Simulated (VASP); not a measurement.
# BN (F-43m) in VASP: single point with PBE

Aim: the single point of BN with PBE.

All numbers are computed with VASP 6.6.1; they aren't measurements. Logs are shortened: lines on timing, memory, paths and dates and some standing lists are left out, and cuts for length are marked.

## Step 1: The cell of the first run

Symmetry: F-43m, No. 216, cubic system. The conventional cell has a = 3.624 Å, b = 3.624 Å, c = 3.624 Å, α = 90.00°, β = 90.00°, γ = 90.00°. Within 2.1 Å of B (site symmetry -43m) lie 4 N at 1.57 Å. N (site symmetry -43m) has 4 B at 1.57 Å within 2.1 Å.

## Step 2: Single point, PBE

Input file INCAR:

```
SYSTEM = BN
ALGO = Normal ; EDIFF = 1E-6
ENCUT = 600 ; GGA = PE
GGA_COMPAT = .False. ; ISIF = 2
ISMEAR = 0 ; LASPH = .True.
LCHARG = .False. ; LREAL = Auto
LWAVE = .False. ; NBANDS = 546
NCORE = 4 ; NELM = 120
PREC = Accurate ; SIGMA = 0.01
```

Input file KPOINTS:

```
k-points
0
Gamma
  1 1 1
  0 0 0
```

Input file POSCAR:

```
BN
1.0
   10.8723311531      0.0000000000      0.0000000000
    0.0000000000      0.0000000000    -10.8723311531
    0.0000000000     10.8723311531      0.0000000000
B N
108 108
Direct
    0.0000000000      0.0000000000      0.0000000000
    0.0000000000      0.1666666667      0.1666666667
    0.1666666667      0.0000000000      0.1666666667
    0.1666666667      0.1666666667      0.0000000000
    0.0000000000      0.0000000000      0.3333333333
    0.0000000000      0.1666666667      0.5000000000
[... 208 lines left out ...]
    0.9166666667      0.7500000000      0.7500000000
    0.9166666667      0.9166666667      0.9166666667
```

Potentials or basis: VASP PAW PBE potentials, release 64 (B, N).

Launch:

```console
$ cat potpaw_PBE.64/B/POTCAR potpaw_PBE.64/N/POTCAR > POTCAR
$ mpirun -np 4 vasp_gam > vasp.out
```

OUTCAR:

```text
SYSTEM = BN
   EDIFF = 1E-6
   ENCUT = 600
   GGA = PE
   ISIF = 2
   ISMEAR = 0
   LASPH = .True.
   LREAL = Auto
   NELM = 120
   PREC = Accurate

 ion  position               nearest neighbor table
   1  0.000  0.000  0.000- 117 1.57 134 1.57 183 1.57 216 1.57
   2  0.000  0.167  0.167- 184 1.57 110 1.57 109 1.57 183 1.57
   3  0.167  0.000  0.167- 136 1.57 111 1.57 109 1.57 134 1.57
   4  0.167  0.167  0.000- 120 1.57 111 1.57 110 1.57 117 1.57
   5  0.000  0.000  0.333- 109 1.57 208 1.57 187 1.57 138 1.57
   6  0.000  0.167  0.500- 114 1.57 188 1.57 187 1.57 113 1.57
[... 208 lines left out ...]
 215  0.917  0.750  0.750-  33 1.57  34 1.57 107 1.57 108 1.57
 216  0.917  0.917  0.917-   1 1.57  34 1.57  83 1.57 100 1.57

  LATTYP: Found a simple cubic cell.
 ALAT       =    10.8723311531

  Lattice vectors:

 A1 = (  10.8723311531,   0.0000000000,   0.0000000000)
 A2 = (   0.0000000000,   0.0000000000, -10.8723311531)
 A3 = (   0.0000000000,  10.8723311531,   0.0000000000)

Analysis of symmetry for initial positions (statically):
=====================================================================
 Subroutine PRICEL returns following result:

  LATTYP: Found a face centered cubic cell.
 ALAT       =     3.6241103851

  Lattice vectors:

 A1 = (   1.8120551925,   0.0000000000,   1.8120551925)
 A2 = (   1.8120551925,   1.8120551925,   0.0000000000)
 A3 = (   0.0000000000,   1.8120551915,   1.8120551925)

 108 primitive cells build up your supercell.

 Routine SETGRP: Setting up the symmetry group for a
 simple cubic supercell.

 Subroutine GETGRP returns: Found 24 space group operations
 (whereof 24 operations were pure point group operations)
 out of a pool of 48 trial point group operations.

The static configuration has the point symmetry T_d .

Analysis of symmetry for dynamics (positions and initial velocities):
=====================================================================
 Subroutine PRICEL returns following result:

  LATTYP: Found a face centered cubic cell.
 ALAT       =     3.6241103851

  Lattice vectors:

 A1 = (   1.8120551925,   0.0000000000,   1.8120551925)
 A2 = (   1.8120551925,   1.8120551925,   0.0000000000)
 A3 = (   0.0000000000,   1.8120551915,   1.8120551925)

 108 primitive cells build up your supercell.

 Routine SETGRP: Setting up the symmetry group for a
 simple cubic supercell.

 Subroutine GETGRP returns: Found 24 space group operations
 (whereof 24 operations were pure point group operations)
 out of a pool of 48 trial point group operations.

The dynamic configuration has the point symmetry T_d .

 Subroutine INISYM returns: Found 24 space group operations
 (whereof 24 operations are pure point group operations),
 and found   108 'primitive' translations

----------------------------------------------------------------------------------------

                                     Primitive cell

  volume of cell :      11.8999

  direct lattice vectors                    reciprocal lattice vectors
     1.812055193  0.000000000  1.812055193     0.275929785 -0.275929785  0.275929785
     1.812055193  1.812055193  0.000000000     0.275929785  0.275929785 -0.275929785
     0.000000000  1.812055191  1.812055193    -0.275929785  0.275929785  0.275929785

  length of vectors
     2.562633029  2.562633029  2.562633028     0.477924407  0.477924407  0.477924407

  position of ions in fractional coordinates (direct lattice)
     0.000000000  0.000000000  0.000000000
     0.250000001  0.249999998  0.250000000

  ion indices of the primitive-cell ions
   primitive index   ion index
                 1           1
                 2         216

----------------------------------------------------------------------------------------

 KPOINTS: k-points

Automatic generation of k-mesh.
 Grid dimensions read from file:
 generate k-points for:    1    1    1

 Generating k-lattice:

  Cartesian coordinates                     Fractional coordinates (reciprocal lattice)
     0.091976595  0.000000000  0.000000000     1.000000000  0.000000000  0.000000000
     0.000000000  0.000000000 -0.091976595     0.000000000  1.000000000  0.000000000
     0.000000000  0.091976595  0.000000000     0.000000000  0.000000000  1.000000000

  Length of vectors
     0.091976595  0.091976595  0.091976595

  Shift w.r.t. Gamma in fractional coordinates (k-lattice)
     0.000000000  0.000000000  0.000000000

 Subroutine IBZKPT returns following result:
 ===========================================

 Found      1 irreducible k-points:

 Following reciprocal coordinates:
            Coordinates               Weight
  0.000000  0.000000  0.000000      1.000000
   k-points           NKPTS =      1   k-points in BZ     NKDIM =      1   number of bands    NBANDS=    546
   number of dos      NEDOS =    301   number of ions     NIONS =    216
   total plane-waves  NPLWV = 729000
   dimension x,y,z NGX =    90 NGY =   90 NGZ =   90
   dimension x,y,z NGXF=   180 NGYF=  180 NGZF=  180
   ions per type =             108 108
   NGX,Y,Z   is equivalent  to a cutoff of  13.76, 13.76, 13.76 a.u.
   NGXF,Y,Z  is equivalent  to a cutoff of  27.52, 27.52, 27.52 a.u.
 SYSTEM =  BN
   PREC   = accura    normal or accurate (medium, high low for compatibility)
   ISTART =      0    job   : 0-new  1-cont  2-samecut
   ICHARG =      2    charge: 1-file 2-atom 10-const
   ISPIN  =      1    spin polarized calculation?
   LNONCOLLINEAR =      F non collinear calculations
   LSORBIT =      F    spin-orbit coupling
   LASPH  =      T    aspherical Exc in radial PAW
   ENCUT  =  600.0 eV  44.10 Ry    6.64 a.u.  21.71 21.71 21.71*2*pi/ulx,y,z
   NELM   =    120;   NELMIN=  2; NELMDL= -5     # of ELM steps
   EDIFF  = 0.1E-05   stopping-criterion for ELM
   LREAL  =      T    real-space projection
   EDIFFG = 0.1E-04   stopping-criterion for IOM
   NSW    =      0    number of steps for IOM
   IBRION =     -1    ionic relax: 0-MD 1-quasi-New 2-CG
   NFREE  =      0    steps in history (QN), initial steepest desc. (CG)
   ISIF   =      2    stress and relaxation
   ISYM   =      2    0-nonsym 1-usesym 2-fastsym
   POTIM  = 0.5000    time-step for ionic-motion
   TEBEG  =    0.0;   TEEND  =   0.0 temperature during run
   PSTRESS=    0.0 pullay stress
   NELECT =     864.0000    total number of electrons
   NUPDOWN=      -1.0000    fix difference up-down
   EMIN   =  10.00;   EMAX   =-10.00  energy-range for DOS
   EFERMI =   0.00;   METHOD = LEGACY
   ISMEAR =     0;   SIGMA  =   0.01  broadening in eV -4-tet -1-fermi 0-gaus
   EFERMI_NEDOS =   21; number of points for ismear=-14 and -15
   IALGO  =     38    algorithm
   IMIX   =      4    mixing-type and parameters
     AMIX     =   0.40;   BMIX     =  1.00
     AMIX_MAG =   1.60;   BMIX_MAG =  1.00
  volume/ion in A,a.u.               =       5.95        40.15
  Fermi-wavevector in a.u.,A,eV,Ry     =   1.434135  2.710122 27.983695  2.056744
  Thomas-Fermi vector in A             =   2.553577
   LORBIT       =      0    0 simple, 1 ext, 2 COOP (PROOUT), +10 PAW based schemes
   GGA     = PE    functional components
   LHFCALC =     F    Hartree Fock is set to
   AEXX    =    0.0000 exact exchange contribution
   IVDW    =     0    specifies the selected vdW correction
   LEPSILON=     F    determine dielectric tensor
   LRPA    =     F    only Hartree local field effects (RPA)
 non-spin polarized calculation
 Gauss-broadening in eV      SIGMA  =   0.01
  energy-cutoff  :      600.00
  volume of cell :     1285.19
 maximum number of plane-waves:     21466
 NGX is ok and might be reduce to    90

 number of electron     863.9999703 magnetization

 Free energy of the ion-electron system (eV)
  ---------------------------------------------------
  ext. energy  EPLUGINS =         0.00000000
  ---------------------------------------------------
  free energy    TOTEN  =     -1884.61993622 eV

  energy without entropy =    -1884.61993622  energy(sigma->0) =    -1884.61993622

 E-fermi :   7.3917     XC(G=0): -12.7840

 val. band max:        7.3136543638   @ k =   0.0000   0.0000   0.0000
 cond. band min:      11.7624385739   @ k =   0.0000   0.0000   0.0000
 fundamental gap:      4.4487842101
 Fermi energy:         7.3916853192

 k-point     1 :       0.0000    0.0000    0.0000
  band No.  band energies     occupation
      1     -12.8336      2.00000
      2     -11.9478      2.00000
      3     -11.9478      2.00000
      4     -11.9478      2.00000
      5     -11.9478      2.00000
      6     -11.9478      2.00000
[... 436 lines left out ...]
    443      15.0313      0.00000
    444      15.0313      0.00000
 [bands above 444 left out]

------------------------ aborting loop because EDIFF is reached ----------------------------------------

  FORCE on cell =-STRESS in cart. coord.  units (eV):
  Direction    XX          YY          ZZ          XY          YZ          ZX
  --------------------------------------------------------------------------------------
  -------------------------------------------------------------------------------------
  Total        1.8864413      1.8864413      1.8864413      0.0000000      0.0000000      0.0000000
  in kB        2.3517214      2.3517214      2.3517214      0.0000000      0.0000000      0.0000000
  external PRESSURE =       2.3517214 kB  Pullay stress =       0.0000000 kB

 VOLUME and BASIS-vectors are now :
 -----------------------------------------------------------------------------
  energy-cutoff  :      600.00
  volume of cell :     1285.19
      direct lattice vectors                 reciprocal lattice vectors
    10.872331153  0.000000000  0.000000000     0.091976595  0.000000000  0.000000000
     0.000000000  0.000000000-10.872331153     0.000000000  0.000000000 -0.091976595
     0.000000000 10.872331153  0.000000000     0.000000000  0.091976595  0.000000000

 POSITION                                       TOTAL-FORCE (eV/Angst)
 -----------------------------------------------------------------------------------
      0.00000      0.00000      0.00000         0.000000      0.000000      0.000000
      0.00000      1.81206     -1.81206         0.000000     -0.000000      0.000000
      1.81206      1.81206      0.00000        -0.000000      0.000000      0.000000
      1.81206      0.00000     -1.81206         0.000000      0.000000      0.000000
      0.00000      3.62411      0.00000         0.000000      0.000000      0.000000
      0.00000      5.43617     -1.81206         0.000000     -0.000000      0.000000
[... 208 lines left out ...]
      9.96630      8.15425     -8.15425        -0.000000      0.000000      0.000000
      9.96630      9.96630     -9.96630        -0.000000     -0.000000      0.000000
 -----------------------------------------------------------------------------------
    total drift:                                0.000000     -0.000000     -0.000000

  FREE ENERGIE OF THE ION-ELECTRON SYSTEM (eV)
  ---------------------------------------------------
  free  energy   TOTEN  =     -1884.6199362231 eV

  energy  without entropy=    -1884.6199362231  energy(sigma->0) =    -1884.61993622
```

Run time: 4.2 min. Hardware: 4 MPI ranks of AMD EPYC 7R43 (Zen 3), shared host; peak memory 0.46 GiB.

Results:

* Free energy: -1884.6199 eV
* Pressure: 0.2 GPa
* Band gap on the k mesh: 4.45 eV

Levels at points of the mesh, in eV from the valence-band top:
```tsv
k point	band 430	band 431	band 432	band 433	band 434	band 435
(0.00, 0.00, 0.00)	0.00	0.00	0.00	4.45	4.45	4.45
```

Caveat: the k points lie up to 0.58 Å⁻¹ apart; an odd mesh through Γ misses points on the zone boundary, where band edges can lie.
